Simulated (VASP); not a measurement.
# W3S in VASP: relaxation of the atoms with PBE

Aim: the relaxation of the atoms of W3S with PBE.

All numbers are computed with VASP 6.6.1; they aren't measurements. Logs are shortened: lines on timing, memory, paths and dates and some standing lists are left out, and cuts for length are marked.

## 1. The cell of the first run

The cell holds a slab with vacuum, 4 atoms: a = 2.855 Å, b = 2.855 Å, c = 19.445 Å, α = 90.00°, β = 90.00°, γ = 90.00°.

## 2. Relaxation of the atoms, PBE

The input, INCAR:

```
SYSTEM = W3S
PREC     = Accurate       ! precision mode
ENCUT    = 520            ! plane-wave cutoff, eV
EDIFF    = 1E-6           ! SCF threshold, eV
ISMEAR   = 0              ! smearing method
SIGMA    = 0.1            ! smearing width, eV
LREAL    = .False.        ! projectors in reciprocal space
LASPH    = .True.         ! aspherical terms in the spheres
NELM     = 80             ! most SCF steps
ALGO     = Normal         ! electronic algorithm
ISIF     = 2              ! what is computed and relaxed
LWAVE    = .False.        ! write WAVECAR
LCHARG   = .False.        ! write CHGCAR
LDIPOL   = .True.       
IDIPOL   = 3            
DIPOL    = 0.5 0.5 0.350
GGA      = PE             ! functional
IBRION   = 2              ! ionic algorithm
NSW      = 36             ! ionic steps
EDIFFG   = -0.025         ! ionic threshold
```

The input, KPOINTS:

```
regular mesh
0
Gamma
  9 9 1
  0 0 0
```

The input, POSCAR:

```
W3S
1.0
    2.8547213223      0.0000000000      0.0000000000
    0.0000000000      2.8547213223      0.0000000000
    0.0000000000      0.0000000000     19.4446428902
W S
3 1
Selective dynamics
Direct
    0.5000000000      0.5000000000      0.2057121863  F F F
    0.0000000000      0.0000000000      0.3071173012  F F F
    0.5000000000      0.5000000000      0.4085774645  F F F
    1.0000000000      1.0000000000      0.4773611594  F F T
```

Potentials or basis: VASP PAW PBE potentials, release 64 (W_sv, S).

Started as:

```
$ cat potpaw_PBE.64/W_sv/POTCAR potpaw_PBE.64/S/POTCAR > POTCAR
$ mpirun -np 1 vasp_std > vasp.out
```

OUTCAR:

```text
SYSTEM = W3S
   PREC = Accurate
   ENCUT = 520
   EDIFF = 1E-6
   ISMEAR = 0
   LREAL = .False.
   LASPH = .True.
   NELM = 80
   ISIF = 2
   GGA = PE
   IBRION = 2
   NSW = 36
   EDIFFG = -0.025

 ion  position               nearest neighbor table
   1  0.500  0.500  0.206-   2 2.82   2 2.82   2 2.82   2 2.82
   2  0.000  0.000  0.307-   1 2.82   1 2.82   1 2.82   1 2.82   3 2.82   3 2.82   3 2.82   3 2.82

   3  0.500  0.500  0.409-   4 2.42   4 2.42   4 2.42   4 2.42   2 2.82   2 2.82   2 2.82   2 2.82

   4  0.000  0.000  0.477-   3 2.42   3 2.42   3 2.42   3 2.42

  LATTYP: Found a simple tetragonal cell.
 ALAT       =     2.8547213223
 C/A-ratio  =     6.8113979247

  Lattice vectors:

 A1 = (   2.8547213223,   0.0000000000,   0.0000000000)
 A2 = (   0.0000000000,   2.8547213223,   0.0000000000)
 A3 = (   0.0000000000,   0.0000000000,  19.4446428902)

Analysis of symmetry for initial positions (statically):
=====================================================================
 Subroutine PRICEL returns:
 Original cell was already a primitive cell.

 Routine SETGRP: Setting up the symmetry group for a
 simple tetragonal supercell.

 Subroutine GETGRP returns: Found  8 space group operations
 (whereof  8 operations were pure point group operations)
 out of a pool of 16 trial point group operations.

The static configuration has the point symmetry C_4v.

Analysis of symmetry for dynamics (positions and initial velocities):
=====================================================================
 Subroutine PRICEL returns:
 Original cell was already a primitive cell.

 Routine SETGRP: Setting up the symmetry group for a
 simple tetragonal supercell.

 Subroutine GETGRP returns: Found  8 space group operations
 (whereof  8 operations were pure point group operations)
 out of a pool of 16 trial point group operations.

The dynamic configuration has the point symmetry C_4v.

Analysis of constrained symmetry for selective dynamics:
=====================================================================
 Subroutine PRICEL returns:
 Original cell was already a primitive cell.

 Routine SETGRP: Setting up the symmetry group for a
 simple tetragonal supercell.

 Subroutine GETGRP returns: Found  8 space group operations
 (whereof  8 operations were pure point group operations)
 out of a pool of 16 trial point group operations.

The constrained configuration has the point symmetry C_4v.

 Subroutine INISYM returns: Found  8 space group operations
 (whereof  8 operations are pure point group operations),
 and found     1 'primitive' translations

----------------------------------------------------------------------------------------

                                     Primitive cell

  volume of cell :     158.4628

  direct lattice vectors                    reciprocal lattice vectors
     2.854721322  0.000000000  0.000000000     0.350296890  0.000000000  0.000000000
     0.000000000  2.854721322  0.000000000     0.000000000  0.350296890  0.000000000
     0.000000000  0.000000000 19.444642890     0.000000000  0.000000000  0.051428047

  length of vectors
     2.854721322  2.854721322 19.444642890     0.350296890  0.350296890  0.051428047

  position of ions in fractional coordinates (direct lattice)
     0.500000000  0.500000000  0.205712186
     0.000000000  0.000000000  0.307117301
     0.500000000  0.500000000  0.408577464
     0.000000000  0.000000000  0.477361159

  ion indices of the primitive-cell ions
   primitive index   ion index
                 1           1
                 2           2
                 3           3
                 4           4

----------------------------------------------------------------------------------------

 KPOINTS: regular mesh

Automatic generation of k-mesh.
 Grid dimensions read from file:
 generate k-points for:    9    9    1

 Generating k-lattice:

  Cartesian coordinates                     Fractional coordinates (reciprocal lattice)
     0.038921877  0.000000000  0.000000000     0.111111111  0.000000000  0.000000000
     0.000000000  0.038921877  0.000000000     0.000000000  0.111111111  0.000000000
     0.000000000  0.000000000  0.051428047     0.000000000  0.000000000  1.000000000

  Length of vectors
     0.038921877  0.038921877  0.051428047

  Shift w.r.t. Gamma in fractional coordinates (k-lattice)
     0.000000000  0.000000000  0.000000000

 Subroutine IBZKPT returns following result:
 ===========================================

 Found     15 irreducible k-points:

 Following reciprocal coordinates:
            Coordinates               Weight
  0.000000  0.000000  0.000000      1.000000
  0.111111  0.000000  0.000000      4.000000
  0.222222  0.000000  0.000000      4.000000
  0.333333  0.000000  0.000000      4.000000
  0.444444  0.000000  0.000000      4.000000
  0.111111  0.111111  0.000000      4.000000
  0.222222  0.111111  0.000000      8.000000
  0.333333  0.111111  0.000000      8.000000
  0.444444  0.111111  0.000000      8.000000
  0.222222  0.222222  0.000000      4.000000
  0.333333  0.222222  0.000000      8.000000
  0.444444  0.222222  0.000000      8.000000
  0.333333  0.333333  0.000000      4.000000
  0.444444  0.333333  0.000000      8.000000
  0.444444  0.444444  0.000000      4.000000
   k-points           NKPTS =     15   k-points in BZ     NKDIM =     15   number of bands    NBANDS=     28
   number of dos      NEDOS =    301   number of ions     NIONS =      4
   total plane-waves  NPLWV =  86400
   dimension x,y,z NGX =    24 NGY =   24 NGZ =  150
   dimension x,y,z NGXF=    48 NGYF=   48 NGZF=  300
   ions per type =               3   1
   NGX,Y,Z   is equivalent  to a cutoff of  13.98, 13.98, 12.82 a.u.
   NGXF,Y,Z  is equivalent  to a cutoff of  27.95, 27.95, 25.65 a.u.
 SYSTEM =  W3S
   PREC   = accura    normal or accurate (medium, high low for compatibility)
   ISTART =      0    job   : 0-new  1-cont  2-samecut
   ICHARG =      2    charge: 1-file 2-atom 10-const
   ISPIN  =      1    spin polarized calculation?
   LNONCOLLINEAR =      F non collinear calculations
   LSORBIT =      F    spin-orbit coupling
   LASPH  =      T    aspherical Exc in radial PAW
   ENCUT  =  520.0 eV  38.22 Ry    6.18 a.u.   5.31  5.31 36.15*2*pi/ulx,y,z
   NELM   =     80;   NELMIN=  2; NELMDL= -5     # of ELM steps
   EDIFF  = 0.1E-05   stopping-criterion for ELM
   LREAL  =      F    real-space projection
   EDIFFG = -.3E-01   stopping-criterion for IOM
   NSW    =     36    number of steps for IOM
   IBRION =      2    ionic relax: 0-MD 1-quasi-New 2-CG
   NFREE  =      1    steps in history (QN), initial steepest desc. (CG)
   ISIF   =      2    stress and relaxation
   ISYM   =      2    0-nonsym 1-usesym 2-fastsym
   POTIM  = 0.5000    time-step for ionic-motion
   TEBEG  =    0.0;   TEEND  =   0.0 temperature during run
   PSTRESS=    0.0 pullay stress
   NELECT =      48.0000    total number of electrons
   NUPDOWN=      -1.0000    fix difference up-down
   EMIN   =  10.00;   EMAX   =-10.00  energy-range for DOS
   EFERMI =   0.00;   METHOD = LEGACY
   ISMEAR =     0;   SIGMA  =   0.10  broadening in eV -4-tet -1-fermi 0-gaus
   EFERMI_NEDOS =   21; number of points for ismear=-14 and -15
   IALGO  =     38    algorithm
   IMIX   =      4    mixing-type and parameters
     AMIX     =   0.40;   BMIX     =  1.00
     AMIX_MAG =   1.60;   BMIX_MAG =  1.00
  volume/ion in A,a.u.               =      39.62       267.34
  Fermi-wavevector in a.u.,A,eV,Ry     =   1.099460  2.077678 16.446890  1.208812
  Thomas-Fermi vector in A             =   2.235855
   LORBIT       =      0    0 simple, 1 ext, 2 COOP (PROOUT), +10 PAW based schemes
   GGA     = PE    functional components
   LHFCALC =     F    Hartree Fock is set to
   AEXX    =    0.0000 exact exchange contribution
   IVDW    =     0    specifies the selected vdW correction
   LEPSILON=     F    determine dielectric tensor
   LRPA    =     F    only Hartree local field effects (RPA)
 conjugate gradient relaxation of ions
 non-spin polarized calculation
 Gauss-broadening in eV      SIGMA  =   0.10
  energy-cutoff  :      520.00
  volume of cell :      158.46
 maximum number of plane-waves:      4297
 NGX is ok and might be reduce to    24
   NGX = 11   NGY = 11   NGZ = 73

 dipolmoment           0.000000      0.000000     -0.001476 electrons x Angstroem

--------------------------------------- Ionic step        1  -------------------------------------------

 number of electron      47.9999994 magnetization

 Free energy of the ion-electron system (eV)
  ---------------------------------------------------
  ext. energy  EPLUGINS =         0.00000000
  ---------------------------------------------------
  free energy    TOTEN  =       -40.42924670 eV

  energy without entropy =      -40.40992240  energy(sigma->0) =      -40.41958455

------------------------ aborting loop because EDIFF is reached ----------------------------------------

  FORCE on cell =-STRESS in cart. coord.  units (eV):
  Direction    XX          YY          ZZ          XY          YZ          ZX
  --------------------------------------------------------------------------------------
  -------------------------------------------------------------------------------------
  Total        1.6801710      1.6801710      4.1224038      0.0000000      0.0000000     -0.0000000
  in kB       16.9877814     16.9877814     41.6805748      0.0000000      0.0000000     -0.0000000
  external PRESSURE =      25.2187125 kB  Pullay stress =       0.0000000 kB
[... 61 lines left out ...]
  energy  without entropy=      -40.4339197691  energy(sigma->0) =      -40.44341247

--------------------------------------- Ionic step        3  -------------------------------------------

 number of electron      47.9999994 magnetization

 dipolmoment           0.000000      0.000000      0.016423 electrons x Angstroem

 Free energy of the ion-electron system (eV)
  ---------------------------------------------------
  ext. energy  EPLUGINS =         0.00000000
  ---------------------------------------------------
  free energy    TOTEN  =       -40.45759676 eV

  energy without entropy =      -40.43879714  energy(sigma->0) =      -40.44819695

 E-fermi :   1.3695     XC(G=0):  -6.0284

 val. band max:        1.3489651059   @ k =   0.1111   0.1111   0.0000
 cond. band min:       1.3870428219   @ k =   0.3333   0.2222   0.0000
 fundamental gap:      0.0380777160
 Fermi energy:         1.3694560741

 k-point     1 :       0.0000    0.0000    0.0000
  band No.  band energies     occupation
      1     -72.5284      2.00000
      2     -72.4713      2.00000
      3     -72.3038      2.00000
      4     -37.1230      2.00000
      5     -36.8105      2.00000
      6     -36.5337      2.00000
[... 454 lines left out ...]
     27       4.2406      0.00000
     28       5.6164      0.00000

------------------------ aborting loop because EDIFF is reached ----------------------------------------

 vacuum level on the upper side and lower side of the slab       (xc-potential included)         0.120        -0.182

  FORCE on cell =-STRESS in cart. coord.  units (eV):
  Direction    XX          YY          ZZ          XY          YZ          ZX
  --------------------------------------------------------------------------------------
  -------------------------------------------------------------------------------------
  Total        0.6499853      0.6499853      2.9257610      0.0000000      0.0000000      0.0000000
  in kB        6.5718354      6.5718354     29.5816244      0.0000000      0.0000000      0.0000000
  external PRESSURE =      14.2417651 kB  Pullay stress =       0.0000000 kB

 VOLUME and BASIS-vectors are now :
 -----------------------------------------------------------------------------
  energy-cutoff  :      520.00
  volume of cell :      158.46
      direct lattice vectors                 reciprocal lattice vectors
     2.854721322  0.000000000  0.000000000     0.350296890  0.000000000  0.000000000
     0.000000000  2.854721322  0.000000000     0.000000000  0.350296890  0.000000000
     0.000000000  0.000000000 19.444642890     0.000000000  0.000000000  0.051428047
[... 10 lines left out ...]
  FREE ENERGIE OF THE ION-ELECTRON SYSTEM (eV)
  ---------------------------------------------------
  free  energy   TOTEN  =       -40.4575967621 eV

  energy  without entropy=      -40.4387971449  energy(sigma->0) =      -40.44819695

 reached required accuracy - stopping structural energy minimisation

 vacuum level on the upper side and lower side of the slab         6.276         5.918
```

Run time: 4.7 min. Hardware: 1 thread of Intel Xeon 8481C, shared host; peak memory 0.31 GiB.

What came out:

```yaml
Free_energy: -40.4576 eV
Energy_gained_by_relaxing: 7.1 meV/atom
Ionic_steps: 3
Band_gap_on_the_k_mesh: zero (bands 24 and 25 overlap by 1.48 eV)
```

Step by step:
| step | energy change (eV) | largest force on free atoms (eV/Å) | pressure (GPa) |
| --- | --- | --- | --- |
| 1 | 0.0000 | 0.8370 | 2.52 |
| 2 | -0.0237 | 0.3380 | 1.86 |
| 3 | -0.0284 | 0.0019 | 1.42 |

Final structure:
```
W S
1.0
     2.85472    0.00000    0.00000
     0.00000    2.85472    0.00000
     0.00000    0.00000   19.44464
W S
3 1
Direct
  0.50000 0.50000 0.20571
  0.00000 0.00000 0.30712
  0.50000 0.50000 0.40858
  0.00000 0.00000 0.48089
```

Caveat: spin-orbit coupling is left out, which moves the levels of the heavy elements.

The gap in the log of VASP goes by the Fermi energy; the results here count the filled bands.